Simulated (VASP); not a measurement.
# Bi2Se3 in VASP: notebook

Bi2Se3 is run at these levels: PBEsol+D3(BJ); tasks: single point.

Everything below comes from runs of VASP 6.6.1. Logs are shortened: lines on timing, memory, paths and dates and some standing lists are left out, and cuts for length are marked.

### 1 The cell of the first run

The cell holds a sheet with vacuum, 5 atoms: a = 4.140 Å, b = 4.140 Å, c = 21.020 Å, α = 90.00°, β = 90.00°, γ = 120.00°.

### 2 Single point, PBEsol+D3(BJ)

The input, INCAR:

```
SYSTEM = Bi2Se3
  PREC = Accurate
  ENCUT = 400
  EDIFF = 1E-6
  ISMEAR = 0
  SIGMA = 0.03
  LREAL = .FALSE.
  LASPH = .TRUE.
  NELM = 120
  ALGO = Normal
  ISIF = 2
  LWAVE = .FALSE.
  LCHARG = .TRUE.
  LDIPOL = .TRUE.
  IDIPOL = 3
  DIPOL = 0.5 0.5 0.500
  GGA = PS
  IVDW = 12
  LELF = .TRUE.
  LVHAR = .TRUE.
  LVACPOTAV = .TRUE.
  NBANDS = 32
  GGA_COMPAT = .FALSE.
  NELMDL = -8
```

The input, KPOINTS:

```
regular mesh
0
G
  12 12 1
  0 0 0
```

The input, POSCAR:

```
Bi2Se3
1.0
    4.1400000000      0.0000000000      0.0000000000
   -2.0700000000      3.5853451717      0.0000000000
    0.0000000000      0.0000000000     21.0200000000
Se Bi
3 2
Direct
    0.6666670000      0.3333330000      0.3330161751
    0.0000000000      0.0000000000      0.5000000000
    0.3333330000      0.6666670000      0.6669838249
    0.3333330000      0.6666670000      0.4081826832
    0.6666670000      0.3333330000      0.5918173168
```

Potentials or basis: VASP PAW PBE potentials, release 64 (Se, Bi_d).

Run with:

```console
cat potpaw_PBE.64/Se/POTCAR potpaw_PBE.64/Bi_d/POTCAR > POTCAR
mpirun -np 1 vasp_std > vasp.out
```

OUTCAR:

```text
SYSTEM = Bi2Se3
   PREC = Accurate
   ENCUT = 400
   EDIFF = 1E-6
   ISMEAR = 0
   LREAL = .FALSE.
   LASPH = .TRUE.
   NELM = 120
   ISIF = 2
   GGA = PS
   IVDW = 12
   NELMDL = -8
 IVDW          = 12

 ion  position               nearest neighbor table
   1  0.667  0.333  0.333-   4 2.87   4 2.87   4 2.87
   2  0.000  0.000  0.500-   4 3.07   5 3.07   5 3.07   4 3.07   5 3.07   4 3.07
   3  0.333  0.667  0.667-   5 2.87   5 2.87   5 2.87
   4  0.333  0.667  0.408-   1 2.87   1 2.87   1 2.87   2 3.07   2 3.07   2 3.07
   5  0.667  0.333  0.592-   3 2.87   3 2.87   3 2.87   2 3.07   2 3.07   2 3.07

  LATTYP: Found a hexagonal cell.
 ALAT       =     4.1400000000
 C/A-ratio  =     5.0772946860

  Lattice vectors:

 A1 = (   4.1400000000,   0.0000000000,   0.0000000000)
 A2 = (  -2.0700000000,   3.5853451717,   0.0000000000)
 A3 = (   0.0000000000,   0.0000000000,  21.0200000000)

Analysis of symmetry for initial positions (statically):
=====================================================================
 Subroutine PRICEL returns:
 Original cell was already a primitive cell.

 Routine SETGRP: Setting up the symmetry group for a
 hexagonal supercell.

 Subroutine GETGRP returns: Found 12 space group operations
 (whereof 12 operations were pure point group operations)
 out of a pool of 24 trial point group operations.

The static configuration has the point symmetry D_3d.

Analysis of symmetry for dynamics (positions and initial velocities):
=====================================================================
 Subroutine PRICEL returns:
 Original cell was already a primitive cell.

 Routine SETGRP: Setting up the symmetry group for a
 hexagonal supercell.

 Subroutine GETGRP returns: Found 12 space group operations
 (whereof 12 operations were pure point group operations)
 out of a pool of 24 trial point group operations.

The dynamic configuration has the point symmetry D_3d.

 Subroutine INISYM returns: Found 12 space group operations
 (whereof 12 operations are pure point group operations),
 and found     1 'primitive' translations

----------------------------------------------------------------------------------------

                                     Primitive cell

  volume of cell :     312.0068

  direct lattice vectors                    reciprocal lattice vectors
     4.140000000  0.000000000  0.000000000     0.241545894  0.139456587  0.000000000
    -2.070000000  3.585345172  0.000000000     0.000000000  0.278913174  0.000000000
     0.000000000  0.000000000 21.020000000     0.000000000  0.000000000  0.047573739

  length of vectors
     4.140000000  4.140000000 21.020000000     0.278913174  0.278913174  0.047573739

  position of ions in fractional coordinates (direct lattice)
     0.666667000  0.333333000  0.333016175
     0.000000000  0.000000000  0.500000000
     0.333333000  0.666667000  0.666983825
     0.333333000  0.666667000  0.408182683
     0.666667000  0.333333000  0.591817317

  ion indices of the primitive-cell ions
   primitive index   ion index
                 1           1
                 2           2
                 3           3
                 4           4
                 5           5

----------------------------------------------------------------------------------------

 KPOINTS: regular mesh

Automatic generation of k-mesh.
 Grid dimensions read from file:
 generate k-points for:   12   12    1

 Generating k-lattice:

  Cartesian coordinates                     Fractional coordinates (reciprocal lattice)
     0.020128824  0.011621382  0.000000000     0.083333333 -0.000000000  0.000000000
     0.000000000  0.023242764  0.000000000     0.000000000  0.083333333  0.000000000
     0.000000000  0.000000000  0.047573739     0.000000000  0.000000000  1.000000000

  Length of vectors
     0.023242764  0.023242764  0.047573739

  Shift w.r.t. Gamma in fractional coordinates (k-lattice)
     0.000000000  0.000000000  0.000000000

 Subroutine IBZKPT returns following result:
 ===========================================

 Found     19 irreducible k-points:

 Following reciprocal coordinates:
            Coordinates               Weight
  0.000000  0.000000  0.000000      1.000000
  0.083333 -0.000000  0.000000      6.000000
  0.166667 -0.000000  0.000000      6.000000
  0.250000  0.000000  0.000000      6.000000
  0.333333 -0.000000  0.000000      6.000000
  0.416667  0.000000  0.000000      6.000000
[... 11 lines left out ...]
  0.333333  0.250000  0.000000     12.000000
  0.333333  0.333333  0.000000      2.000000
   k-points           NKPTS =     19   k-points in BZ     NKDIM =     19   number of bands    NBANDS=     32
   number of dos      NEDOS =    301   number of ions     NIONS =      5
   total plane-waves  NPLWV = 109760
   dimension x,y,z NGX =    28 NGY =   28 NGZ =  140
   dimension x,y,z NGXF=    56 NGYF=   56 NGZF=  280
   ions per type =               3   2
   NGX,Y,Z   is equivalent  to a cutoff of  11.24, 11.24, 11.07 a.u.
   NGXF,Y,Z  is equivalent  to a cutoff of  22.49, 22.49, 22.15 a.u.
 SYSTEM =  Bi2Se3
   PREC   = accura    normal or accurate (medium, high low for compatibility)
   ISTART =      0    job   : 0-new  1-cont  2-samecut
   ICHARG =      2    charge: 1-file 2-atom 10-const
   ISPIN  =      1    spin polarized calculation?
   LNONCOLLINEAR =      F non collinear calculations
   LSORBIT =      F    spin-orbit coupling
   LASPH  =      T    aspherical Exc in radial PAW
   ENCUT  =  400.0 eV  29.40 Ry    5.42 a.u.   6.75  6.75 34.28*2*pi/ulx,y,z
   NELM   =    120;   NELMIN=  2; NELMDL= -8     # of ELM steps
   EDIFF  = 0.1E-05   stopping-criterion for ELM
   LREAL  =      F    real-space projection
   EDIFFG = 0.1E-04   stopping-criterion for IOM
   NSW    =      0    number of steps for IOM
   IBRION =     -1    ionic relax: 0-MD 1-quasi-New 2-CG
   NFREE  =      0    steps in history (QN), initial steepest desc. (CG)
   ISIF   =      2    stress and relaxation
   ISYM   =      2    0-nonsym 1-usesym 2-fastsym
   POTIM  = 0.5000    time-step for ionic-motion
   TEBEG  =    0.0;   TEEND  =   0.0 temperature during run
   PSTRESS=    0.0 pullay stress
   NELECT =      48.0000    total number of electrons
   NUPDOWN=      -1.0000    fix difference up-down
   EMIN   =  10.00;   EMAX   =-10.00  energy-range for DOS
   EFERMI =   0.00;   METHOD = LEGACY
   ISMEAR =     0;   SIGMA  =   0.03  broadening in eV -4-tet -1-fermi 0-gaus
   EFERMI_NEDOS =   21; number of points for ismear=-14 and -15
   IALGO  =     38    algorithm
   IMIX   =      4    mixing-type and parameters
     AMIX     =   0.40;   BMIX     =  1.00
     AMIX_MAG =   1.60;   BMIX_MAG =  1.00
  volume/ion in A,a.u.               =      62.40       421.11
  Fermi-wavevector in a.u.,A,eV,Ry     =   0.877204  1.657675 10.469503  0.769487
  Thomas-Fermi vector in A             =   1.997120
   LORBIT       =      0    0 simple, 1 ext, 2 COOP (PROOUT), +10 PAW based schemes
   GGA     = PS    functional components
   LHFCALC =     F    Hartree Fock is set to
   AEXX    =    0.0000 exact exchange contribution
   IVDW    =    12    specifies the selected vdW correction
   LEPSILON=     F    determine dielectric tensor
   LRPA    =     F    only Hartree local field effects (RPA)
 non-spin polarized calculation
 Gauss-broadening in eV      SIGMA  =   0.03
  energy-cutoff  :      400.00
  volume of cell :      312.01
 maximum number of plane-waves:      5694
 NGX is ok and might be reduce to    28

 number of electron      48.0000002 magnetization

 dipolmoment           0.000000      0.000000     -0.000000 electrons x Angstroem

 Free energy of the ion-electron system (eV)
  ---------------------------------------------------
  ext. energy  EPLUGINS =         0.00000000
  ---------------------------------------------------
  free energy    TOTEN  =       -21.94248788 eV

  energy without entropy =      -21.94248788  energy(sigma->0) =      -21.94248788

 E-fermi :  -1.1447     XC(G=0):  -4.9133

 val. band max:       -1.3443420901   @ k =   0.1667   0.0833   0.0000
 cond. band min:      -0.5102618770   @ k =   0.0000   0.0000   0.0000
 fundamental gap:      0.8340802131
 Fermi energy:        -1.1446994207

 k-point     1 :       0.0000    0.0000    0.0000
  band No.  band energies     occupation
      1     -23.8064      2.00000
      2     -23.8064      2.00000
      3     -23.8047      2.00000
      4     -23.8047      2.00000
      5     -23.7957      2.00000
      6     -23.7933      2.00000
[... 24 lines left out ...]
     31       4.1620      0.00000
     32       4.3607      0.00000

 k-point     2 :       0.0833   -0.0000    0.0000
  band No.  band energies     occupation
      1     -23.8072      2.00000
      2     -23.8053      2.00000
      3     -23.8047      2.00000
      4     -23.8029      2.00000
      5     -23.7947      2.00000
      6     -23.7923      2.00000
[... 24 lines left out ...]
     31       4.2758      0.00000
     32       4.4142      0.00000

 k-point     3 :       0.1667   -0.0000    0.0000
  band No.  band energies     occupation
      1     -23.8100      2.00000
      2     -23.8076      2.00000
      3     -23.8000      2.00000
      4     -23.7983      2.00000
      5     -23.7923      2.00000
      6     -23.7899      2.00000
[... 24 lines left out ...]
     31       4.3664      0.00000
     32       4.5143      0.00000

 k-point     4 :       0.2500    0.0000    0.0000
  band No.  band energies     occupation
      1     -23.8145      2.00000
      2     -23.8113      2.00000
      3     -23.7947      2.00000
      4     -23.7940      2.00000
      5     -23.7928      2.00000
      6     -23.7897      2.00000
[... 24 lines left out ...]
     31       3.8612      0.00000
     32       4.8526      0.00000

 k-point     5 :       0.3333   -0.0000    0.0000
  band No.  band energies     occupation
      1     -23.8196      2.00000
      2     -23.8155      2.00000
      3     -23.7971      2.00000
      4     -23.7924      2.00000
      5     -23.7924      2.00000
      6     -23.7892      2.00000
[... 409 lines left out ...]
     31       3.9051      0.00000
     32       5.7125      0.00000

 k-point    17 :       0.2500    0.2500    0.0000
  band No.  band energies     occupation
      1     -23.8144      2.00000
      2     -23.8116      2.00000
      3     -23.7989      2.00000
      4     -23.7937      2.00000
      5     -23.7916      2.00000
      6     -23.7915      2.00000
[... 24 lines left out ...]
     31       4.9668      0.00000
     32       5.0056      0.00000

 k-point    18 :       0.3333    0.2500    0.0000
  band No.  band energies     occupation
      1     -23.8134      2.00000
      2     -23.8109      2.00000
      3     -23.8015      2.00000
      4     -23.7942      2.00000
      5     -23.7915      2.00000
      6     -23.7891      2.00000
[... 24 lines left out ...]
     31       4.8520      0.00000
     32       5.9865      0.00000

 k-point    19 :       0.3333    0.3333    0.0000
  band No.  band energies     occupation
      1     -23.8092      2.00000
      2     -23.8092      2.00000
      3     -23.8056      2.00000
      4     -23.7956      2.00000
      5     -23.7864      2.00000
      6     -23.7864      2.00000
[... 24 lines left out ...]
     31       5.9159      0.00000
     32       5.9159      0.00000

------------------------ aborting loop because EDIFF is reached ----------------------------------------

 Edisp (eV)   -1.41243

 E8    (eV) :    -0.9770

  FORCE on cell =-STRESS in cart. coord.  units (eV):
  Direction    XX          YY          ZZ          XY          YZ          ZX
  --------------------------------------------------------------------------------------
  -------------------------------------------------------------------------------------
  Total      -2.56642    -2.56642    -1.88772    -0.00000    -0.00000     0.00000
  in kB     -13.17874   -13.17874    -9.69357    -0.00000    -0.00000     0.00000
  external pressure =      -12.02 kB  Pullay stress =        0.00 kB

 VOLUME and BASIS-vectors are now :
 -----------------------------------------------------------------------------
  energy-cutoff  :      400.00
  volume of cell :      312.01
      direct lattice vectors                 reciprocal lattice vectors
     4.140000000  0.000000000  0.000000000     0.241545894  0.139456587  0.000000000
    -2.070000000  3.585345172  0.000000000     0.000000000  0.278913174  0.000000000
     0.000000000  0.000000000 21.020000000     0.000000000  0.000000000  0.047573739

 POSITION                                       TOTAL-FORCE (eV/Angst)
 -----------------------------------------------------------------------------------
      2.07000      1.19511      7.00000        -0.000000      0.000000      0.281194
      0.00000      0.00000     10.51000        -0.000000      0.000000      0.000000
     -0.00000      2.39023     14.02000         0.000000     -0.000000     -0.281194
     -0.00000      2.39023      8.58000        -0.000000      0.000000     -0.046385
      2.07000      1.19511     12.44000         0.000000      0.000000      0.046385
 -----------------------------------------------------------------------------------
    total drift:                                0.000000     -0.000000      0.000000

  FREE ENERGIE OF THE ION-ELECTRON SYSTEM (eV)
  ---------------------------------------------------
  free  energy   TOTEN  =       -23.3549145999 eV

  energy  without entropy=      -23.3549145999  energy(sigma->0) =      -23.35491460

 vacuum level on the upper side and lower side of the slab         4.652         4.652
```

It took 4.4 min on 1 thread of Intel Xeon 8481C, shared host; peak memory 0.38 GiB.

What came out:

| Property | Result |
| --- | --- |
| Free energy | -23.3549 eV |
| Largest force | 0.281 eV/Å |
| Band gap on the k mesh | 0.83 eV (least direct gap 1.22 eV) |
| Dispersion energy per atom | -0.282 eV |

Forces on the atoms (eV/Å):
```
Se   0.000  0.000  0.281
Se   0.000  0.000  0.000
Se   0.000  0.000 -0.281
Bi   0.000  0.000 -0.046
Bi   0.000  0.000  0.046
```

Levels at points of the mesh, in eV from the valence-band top:
```tsv
k point	band 20	band 21	band 22	band 23	band 24	band 25	band 26	band 27	band 28	band 29
(0.00, 0.00, 0.00)	-0.99	-0.73	-0.63	-0.63	-0.38	0.83	2.13	2.13	2.62	3.15
(0.50, 0.00, 0.00)	-2.06	-1.78	-1.02	-0.79	-0.59	1.67	2.81	2.85	3.55	4.40
```

Caveat: the PAW data sets were made with another functional, which shifts forces and pressure a little; spin-orbit coupling is left out, which moves the levels of the heavy elements.

### 3 Single point, PBEsol+D3(BJ)

This run uses another cell than the first one.

The input, INCAR:

```
PREC = Accurate
ENCUT = 400
EDIFF = 1E-6
ISMEAR = 0
SIGMA = 0.03
LREAL = F
LASPH = T
NELM = 120
ALGO = Normal
ISIF = 2
LWAVE = F
LCHARG = F
LDIPOL = T
IDIPOL = 3
DIPOL = 0.5 0.5 0.278
GGA = PS
IVDW = 12
NBANDS = 32
GGA_COMPAT = F
NELMDL = -8
```

The input, KPOINTS:

```
regular mesh
0
Gamma
  12 12 1
```

The input, POSCAR:

```
Bi2Se3
1.0
    4.0577905033      0.0000000000      0.0000000000
   -2.0288952517      3.5141496591      0.0000000000
    0.0000000000      0.0000000000     37.8399999976
Se Bi
3 2
Direct
    0.6666666667      0.3333333333      0.1852965164
    0.0000000000      0.0000000000      0.2777484144
    0.3333333333      0.6666666667      0.3702003124
    0.3333333333      0.6666666667      0.2270604179
    0.6666666667      0.3333333333      0.3284364109
```

Potentials or basis: VASP PAW PBE potentials, release 64 (Se, Bi_d).

Run with:

```console
cat potpaw_PBE.64/Se/POTCAR potpaw_PBE.64/Bi_d/POTCAR > POTCAR
mpirun -np 1 vasp_std > vasp.out
```

It took 7.2 min on 1 thread of Intel Xeon 8481C, shared host; peak memory 0.58 GiB.

Results (log left out):

| Item | Value |
| --- | --- |
| Free energy | -23.4031 eV |
| Largest force | 0.020 eV/Å |
| Band gap on the k mesh | 0.91 eV (least direct gap 1.26 eV) |
| Dispersion energy per atom | -0.294 eV |

Forces in eV/Å, atoms in the order of the input:
```
Se   0.000  0.000 -0.020
Se   0.000  0.000  0.000
Se   0.000  0.000  0.020
Bi   0.000  0.000  0.013
Bi   0.000  0.000 -0.013
```

Levels at points of the mesh, in eV from the valence-band top:
```csv
k point,band 20,band 21,band 22,band 23,band 24,band 25,band 26,band 27,band 28,band 29
"(0.00, 0.00, 0.00)",-1.04,-0.82,-0.68,-0.68,-0.35,0.91,2.19,2.19,2.74,3.23
"(0.50, 0.00, 0.00)",-2.19,-1.94,-1.20,-0.89,-0.64,1.66,2.77,2.82,3.59,4.27
```

Caveat: the PAW data sets were made with another functional, which shifts forces and pressure a little; spin-orbit coupling is left out, which moves the levels of the heavy elements.
